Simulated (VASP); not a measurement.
# MoN2 (e600) (P6_3/mmc) in VASP: further runs, part 2 of 2

VASP 6.6.1. Earlier steps stand in the parts before.

## Step 3: Relaxation of cell and atoms, PBE+D3(BJ), target pressure 20.4 GPa, at which the enthalpy is minimised

This run uses another cell than the first one, of 9.30 Å³/atom, 1.007 times its volume.

Input file INCAR:

```
SYSTEM = MoN2
ALGO = Normal
EDIFF = 1E-6
EDIFFG = -0.002
ENCUT = 600
GGA = PE
IBRION = 2
ISIF = 3
ISMEAR = 0
IVDW = 12
LASPH = .TRUE.
LCHARG = .FALSE.
LREAL = .FALSE.
LWAVE = .FALSE.
NELM = 100
NSW = 100
PREC = Accurate
PSTRESS = 204.0
SIGMA = 0.1
```

Input file KPOINTS:

```
k-points
0
G
  15 15 6
  0 0 0
```

Input file POSCAR:

```
MoN2
1.0
    2.9755484640      0.0000000000      0.0000000000
   -1.4877742320      2.5769005600      0.0000000000
    0.0000000000      0.0000000000      7.2776496692
Mo N
2 4
Direct
    0.3333333333      0.6666666667      0.2500000000
    0.6666666667      0.3333333333      0.7500000000
    0.3333333333      0.6666666667      0.6027365519
    0.6666666667      0.3333333333      0.1027365519
    0.3333333333      0.6666666667      0.8972634481
    0.6666666667      0.3333333333      0.3972634481
```

Potentials or basis: VASP PAW PBE potentials, release 64 (Mo_sv, N).

The run is started by

```bash
cat potpaw_PBE.64/Mo_sv/POTCAR potpaw_PBE.64/N/POTCAR > POTCAR
mpirun -np 1 vasp_std > vasp.out
```

OUTCAR:

```text
SYSTEM = MoN2
   EDIFF = 1E-6
   EDIFFG = -0.002
   ENCUT = 600
   GGA = PE
   IBRION = 2
   ISIF = 3
   ISMEAR = 0
   IVDW = 12
   LASPH = .TRUE.
   LREAL = .FALSE.
   NELM = 100
   NSW = 100
   PREC = Accurate
   PSTRESS = 204.0
 IVDW          = 12

 ion  position               nearest neighbor table
   1  0.333  0.667  0.250-   4 2.02   6 2.02   4 2.02   6 2.02   4 2.02   6 2.02   5 2.57   3 2.57

   2  0.667  0.333  0.750-   3 2.02   5 2.02   3 2.02   5 2.02   3 2.02   5 2.02   4 2.57   6 2.57

   3  0.333  0.667  0.603-   2 2.02   2 2.02   2 2.02   1 2.57
   4  0.667  0.333  0.103-   1 2.02   1 2.02   1 2.02   2 2.57
   5  0.333  0.667  0.897-   2 2.02   2 2.02   2 2.02   1 2.57
   6  0.667  0.333  0.397-   1 2.02   1 2.02   1 2.02   2 2.57

  LATTYP: Found a hexagonal cell.
 ALAT       =     2.9755484640
 C/A-ratio  =     2.4458178911

  Lattice vectors:

 A1 = (   2.9755484640,   0.0000000000,   0.0000000000)
 A2 = (  -1.4877742320,   2.5769005600,   0.0000000000)
 A3 = (   0.0000000000,   0.0000000000,   7.2776496692)

Analysis of symmetry for initial positions (statically):
=====================================================================
 Subroutine PRICEL returns:
 Original cell was already a primitive cell.

 Routine SETGRP: Setting up the symmetry group for a
 hexagonal supercell.

 Subroutine GETGRP returns: Found 24 space group operations
 (whereof 12 operations were pure point group operations)
 out of a pool of 24 trial point group operations.

The static configuration has the point symmetry D_3d.
 The point group associated with its full space group is D_6h.

Analysis of symmetry for dynamics (positions and initial velocities):
=====================================================================
 Subroutine PRICEL returns:
 Original cell was already a primitive cell.

 Routine SETGRP: Setting up the symmetry group for a
 hexagonal supercell.

 Subroutine GETGRP returns: Found 24 space group operations
 (whereof 12 operations were pure point group operations)
 out of a pool of 24 trial point group operations.

The dynamic configuration has the point symmetry D_3d.
 The point group associated with its full space group is D_6h.

 Subroutine INISYM returns: Found 24 space group operations
 (whereof 12 operations are pure point group operations),
 and found     1 'primitive' translations

----------------------------------------------------------------------------------------

                                     Primitive cell

  volume of cell :      55.8028

  direct lattice vectors                    reciprocal lattice vectors
     2.975548464  0.000000000  0.000000000     0.336072496  0.194031546  0.000000000
    -1.487774232  2.576900560  0.000000000     0.000000000  0.388063092  0.000000000
     0.000000000  0.000000000  7.277649669     0.000000000  0.000000000  0.137406999

  length of vectors
     2.975548464  2.975548464  7.277649669     0.388063092  0.388063092  0.137406999

  position of ions in fractional coordinates (direct lattice)
     0.333333333  0.666666667  0.250000000
     0.666666667  0.333333333  0.750000000
     0.333333333  0.666666667  0.602736552
     0.666666667  0.333333333  0.102736552
     0.333333333  0.666666667  0.897263448
     0.666666667  0.333333333  0.397263448

  ion indices of the primitive-cell ions
   primitive index   ion index
                 1           1
                 2           2
                 3           3
                 4           4
                 5           5
                 6           6

----------------------------------------------------------------------------------------

 KPOINTS: k-points

Automatic generation of k-mesh.
 Grid dimensions read from file:
 generate k-points for:   15   15    6

 Generating k-lattice:

  Cartesian coordinates                     Fractional coordinates (reciprocal lattice)
     0.022404833  0.012935436  0.000000000     0.066666667 -0.000000000  0.000000000
     0.000000000  0.025870873  0.000000000     0.000000000  0.066666667  0.000000000
     0.000000000  0.000000000  0.022901166     0.000000000  0.000000000  0.166666667

  Length of vectors
     0.025870873  0.025870873  0.022901166

  Shift w.r.t. Gamma in fractional coordinates (k-lattice)
     0.000000000  0.000000000  0.000000000

 Subroutine IBZKPT returns following result:
 ===========================================

 Found    108 irreducible k-points:

 Following reciprocal coordinates:
            Coordinates               Weight
  0.000000  0.000000  0.000000      1.000000
  0.066667  0.000000  0.000000      6.000000
  0.133333  0.000000  0.000000      6.000000
  0.200000  0.000000  0.000000      6.000000
  0.266667  0.000000  0.000000      6.000000
  0.333333 -0.000000  0.000000      6.000000
[... 16 lines left out ...]
  0.333333  0.200000  0.000000     12.000000
  0.400000  0.200000  0.000000      6.000000
 [... further k-points ...]
   k-points           NKPTS =    108   k-points in BZ     NKDIM =    108   number of bands    NBANDS=     28
   number of dos      NEDOS =    301   number of ions     NIONS =      6
   total plane-waves  NPLWV =  34560
   dimension x,y,z NGX =    24 NGY =   24 NGZ =   60
   dimension x,y,z NGXF=    48 NGYF=   48 NGZF=  120
   ions per type =               2   4
   NGX,Y,Z   is equivalent  to a cutoff of  13.41, 13.41, 13.71 a.u.
   NGXF,Y,Z  is equivalent  to a cutoff of  26.82, 26.82, 27.41 a.u.
 SYSTEM =  MoN2
   PREC   = accura    normal or accurate (medium, high low for compatibility)
   ISTART =      0    job   : 0-new  1-cont  2-samecut
   ICHARG =      2    charge: 1-file 2-atom 10-const
   ISPIN  =      1    spin polarized calculation?
   LNONCOLLINEAR =      F non collinear calculations
   LSORBIT =      F    spin-orbit coupling
   LASPH  =      T    aspherical Exc in radial PAW
   ENCUT  =  600.0 eV  44.10 Ry    6.64 a.u.   5.94  5.94 14.54*2*pi/ulx,y,z
   NELM   =    100;   NELMIN=  2; NELMDL= -5     # of ELM steps
   EDIFF  = 0.1E-05   stopping-criterion for ELM
   LREAL  =      F    real-space projection
   EDIFFG = -.2E-02   stopping-criterion for IOM
   NSW    =    100    number of steps for IOM
   IBRION =      2    ionic relax: 0-MD 1-quasi-New 2-CG
   NFREE  =      1    steps in history (QN), initial steepest desc. (CG)
   ISIF   =      3    stress and relaxation
   ISYM   =      2    0-nonsym 1-usesym 2-fastsym
   POTIM  = 0.5000    time-step for ionic-motion
   TEBEG  =    0.0;   TEEND  =   0.0 temperature during run
   PSTRESS=  204.0 pullay stress
   NELECT =      48.0000    total number of electrons
   NUPDOWN=      -1.0000    fix difference up-down
   EMIN   =  10.00;   EMAX   =-10.00  energy-range for DOS
   EFERMI =   0.00;   METHOD = LEGACY
   ISMEAR =     0;   SIGMA  =   0.10  broadening in eV -4-tet -1-fermi 0-gaus
   EFERMI_NEDOS =   21; number of points for ismear=-14 and -15
   IALGO  =     38    algorithm
   IMIX   =      4    mixing-type and parameters
     AMIX     =   0.40;   BMIX     =  1.00
     AMIX_MAG =   1.60;   BMIX_MAG =  1.00
  volume/ion in A,a.u.               =       9.30        62.76
  Fermi-wavevector in a.u.,A,eV,Ry     =   1.556933  2.942177 32.981078  2.424041
  Thomas-Fermi vector in A             =   2.660657
   LORBIT       =      0    0 simple, 1 ext, 2 COOP (PROOUT), +10 PAW based schemes
   GGA     = PE    functional components
   LHFCALC =     F    Hartree Fock is set to
   AEXX    =    0.0000 exact exchange contribution
   IVDW    =    12    specifies the selected vdW correction
   LEPSILON=     F    determine dielectric tensor
   LRPA    =     F    only Hartree local field effects (RPA)
 conjugate gradient relaxation of ions
 non-spin polarized calculation
 Gauss-broadening in eV      SIGMA  =   0.10
  energy-cutoff  :      600.00
  volume of cell :       55.80
 maximum number of plane-waves:      1884
 NGX is ok and might be reduce to    24
   NGX = 11   NGY = 11   NGZ = 29

--------------------------------------- Ionic step        1  -------------------------------------------

 number of electron      48.0000007 magnetization

 Free energy of the ion-electron system (eV)
  ---------------------------------------------------
  ext. energy  EPLUGINS =         0.00000000
  ---------------------------------------------------
  free energy    TOTEN  =       -52.52045475 eV

  energy without entropy =      -52.51393994  energy(sigma->0) =      -52.51719734

------------------------ aborting loop because EDIFF is reached ----------------------------------------

 Edisp (eV)   -2.07469

 E8    (eV) :    -0.8096
[... 125 lines left out ...]
  energy  without entropy=      -54.6604900141  energy(sigma->0) =      -54.66370039

  enthalpy is  TOTEN    =       -47.5194162828 eV   P V=        7.1474944787

[... ionic steps 4 to 13 ...]

--------------------------------------- Ionic step       14  -------------------------------------------

 number of electron      47.9999998 magnetization

------------------------ aborting loop because EDIFF is reached ----------------------------------------
[... 87 lines left out ...]
--------------------------------------- Ionic step       16  -------------------------------------------

 number of electron      47.9999998 magnetization

 Free energy of the ion-electron system (eV)
  ---------------------------------------------------
  ext. energy  EPLUGINS =         0.00000000
  ---------------------------------------------------
  free energy    TOTEN  =       -52.50255741 eV

  energy without entropy =      -52.49648604  energy(sigma->0) =      -52.49952172

 E-fermi :  10.7190     XC(G=0): -13.1700

 val. band max:       10.7163971754   @ k =   0.3333   0.2000   0.0000
 cond. band min:      10.7505386982   @ k =   0.2667   0.2667   0.3333
 fundamental gap:      0.0341415228
 Fermi energy:        10.7190158431

 k-point     1 :       0.0000    0.0000    0.0000
  band No.  band energies     occupation
      1     -51.3495      2.00000
      2     -51.3455      2.00000
      3     -25.5211      2.00000
      4     -25.4130      2.00000
      5     -25.2374      2.00000
      6     -25.2374      2.00000
[... 733 lines left out ...]
     27      11.8181      0.00000
     28      12.3692      0.00000

 [... further k-points ...]

------------------------ aborting loop because EDIFF is reached ----------------------------------------

 Edisp (eV)   -2.08803

 E8    (eV) :    -0.8149
[... 33 lines left out ...]
  energy  without entropy=      -54.5845177775  energy(sigma->0) =      -54.58755346

  enthalpy is  TOTEN    =       -47.5324684356 eV   P V=        7.0581207089

 reached required accuracy - stopping structural energy minimisation
```

Wall time 20 min (1 thread of Intel Xeon Platinum 8259CL at 2.50GHz (Skylake/Cascade Lake), shared host); peak memory 0.32 GiB.

Results:

```yaml
Free_energy: -54.5906 eV
Relaxed_volume: 9.24 Å³/atom
Relaxed_cell: a = 3.019 Å, b = 3.019 Å, c = 7.023 Å, α = 90.00°, β = 90.00°, γ = 120.00°
Space_group_after_relaxing_to_0.05_Å: P6_3/mmc (No. 194)
Energy_change_on_relaxing_the_enthalpy_is_what_falls: +0.8 meV/atom
Ionic_steps: 16
Pressure_after_relaxing: 20.4 GPa
Band_gap_on_the_k_mesh: zero (band 24 reaches 11.81 eV, above the bottom of band 25 at 10.17 eV)
Dispersion_energy_per_atom: -0.348 eV
```

The path:
```
step  energy change (eV)  largest force (eV/Å)  pressure (GPa)  volume (Å³)
   1              0.0000                0.0393           20.84        55.80
   2             -0.0493                0.0887           19.27        56.00
   3             -0.0718                0.1820           18.20        56.14
   4              0.0502                0.2867           23.63        55.13
   5              0.0029                0.2519           21.65        55.49
   6              0.0117                0.1116           19.79        55.39
   7              0.0056                0.0167           20.43        55.43
   8              0.0057                0.0119           20.42        55.42
   9              0.0043                0.0004           20.36        55.44
  10              0.0039                0.0023           20.35        55.44
  11              0.0033                0.0079           20.33        55.44
  12              0.0037                0.0043           20.34        55.44
  13              0.0038                0.0030           20.33        55.44
  14              0.0039                0.0031           20.37        55.44
  15              0.0055                0.0025           20.47        55.43
  16              0.0046                0.0003           20.40        55.43
```

Final structure:
```cif
data_structure
_symmetry_space_group_name_H-M 'P 1'
_symmetry_Int_Tables_number 1
_cell_length_a 3.0190
_cell_length_b 3.0190
_cell_length_c 7.0226
_cell_angle_alpha 90.000
_cell_angle_beta 90.000
_cell_angle_gamma 120.000
_cell_volume 55.43
loop_
_atom_site_label
_atom_site_type_symbol
_atom_site_fract_x
_atom_site_fract_y
_atom_site_fract_z
_atom_site_occupancy
Mo1 Mo 0.33333 0.66667 0.25000 1
Mo2 Mo 0.66667 0.33333 0.75000 1
N1 N 0.33333 0.66667 0.60085 1
N2 N 0.66667 0.33333 0.10085 1
N3 N 0.33333 0.66667 0.89915 1
N4 N 0.66667 0.33333 0.39915 1
```

Caveat: the cell is relaxed towards a set pressure, so the enthalpy falls and the energy may rise; pairwise dispersion overbinds metals, which lowers pressure and volume.

## Step 4: Single point, PBE+D3(BJ)

This run uses another cell than the first one, of 10.87 Å³/atom, 1.177 times its volume.

Input file INCAR:

```
PREC = Accurate
ENCUT = 520
EDIFF = 1E-6
ISMEAR = 0
SIGMA = 0.1
LREAL = F
LASPH = T
NELM = 100
ALGO = Normal
ISIF = 2
LWAVE = F
LCHARG = F
GGA = PE
IVDW = 12
NBANDS = 33
```

Input file KPOINTS:

```
Automatic mesh
0
Gamma
  9 9 2
```

Input file POSCAR:

```
MoN2
1.0
    2.7570000000      0.0000000000      0.0000000000
   -1.3785000000      2.3876320400      0.0000000000
    0.0000000000      0.0000000000      9.9100000000
Mo N
2 4
Direct
    0.3333333300      0.6666666700      0.2500000000
    0.6666666700      0.3333333300      0.7500000000
    0.3333333300      0.6666666700      0.6210000000
    0.6666666700      0.3333333300      0.1210000000
    0.3333333300      0.6666666700      0.8790000000
    0.6666666700      0.3333333300      0.3790000000
```

The run is started by

```bash
cat potpaw_PBE.64/Mo_sv/POTCAR potpaw_PBE.64/N/POTCAR > POTCAR
mpirun -np 1 vasp_std > vasp.out
```

It took 67 s on 1 thread of Intel Xeon Platinum 8259CL at 2.50GHz (Skylake/Cascade Lake), shared host; peak memory 0.22 GiB.

The run converged. Its results:

| Property | Result |
| --- | --- |
| Free energy | -52.4473 eV |
| Pressure | 13.4 GPa |
| Largest force | 1.538 eV/Å |
| Band gap on the k mesh | zero (band 24 reaches 7.58 eV, above the bottom of band 25 at 6.41 eV) |
| Dispersion energy per atom | -0.288 eV |

Forces in eV/Å, atoms in the order of the input:
```
Mo   0.000  0.000  0.000
Mo   0.000  0.000  0.000
N    0.000  0.000  1.538
N    0.000  0.000  1.538
N    0.000  0.000 -1.538
N    0.000  0.000 -1.538
```

Stress tensor (GPa, compression positive):
```
 32.43   0.00   0.00
  0.00  32.43   0.00
  0.00   0.00 -24.56
```

Levels at points of the mesh, in eV from the Fermi level:
| k point | band 22 | band 23 | band 24 | band 25 | band 26 | band 27 |
| --- | --- | --- | --- | --- | --- | --- |
| (0.00, 0.00, 0.00) | -1.25 | -1.25 | 0.89 | 1.15 | 2.56 | 4.28 |
| (0.00, 0.00, 0.50) | -1.30 | -0.68 | -0.68 | 2.19 | 2.19 | 4.36 |

Caveat: pairwise dispersion overbinds metals, which lowers pressure and volume; forces of over 1 eV/Å act on the atoms, so gaps and moduli don't describe the material at rest.

## Step 5: Overview

| task | cell | k mesh | cutoff (eV) | gap on the mesh (eV) | pressure (GPa) | largest force (eV/Å) |
| --- | --- | --- | --- | --- | --- | --- |
| single point | a = 3.017, b = 3.017, c = 7.033 Å, angles 90.0, 90.0, 120.0°, 6 atoms | 15 × 15 × 6 | 520 | none | 20.9 | 0.04 |
| relaxation of cell and atoms | relaxed to 20.4 GPa from a = 2.976, b = 2.976, c = 7.278 Å, angles 90.0, 90.0, 120.0°, 6 atoms | 15 × 15 × 6 | 600 | none | 20.4 | - |
| single point | a = 2.757, b = 2.757, c = 9.910 Å, angles 90.0, 90.0, 120.0°, 6 atoms | 9 × 9 × 2 | 520 | none | 13.4 | 1.54 |

Alike in all rows: level PBE+D3(BJ); potentials or basis VASP PAW PBE potentials, release 64 (Mo_sv, N); no spin polarisation; smearing gaussian 0.1 eV.

Caveats: pairwise dispersion overbinds metals, which lowers pressure and volume; the cell is relaxed towards a set pressure, so the enthalpy falls and the energy may rise (some runs); forces of over 1 eV/Å act on the atoms, so gaps and moduli don't describe the material at rest (some runs).

Absolute energies hang on the potentials; compare differences alone.
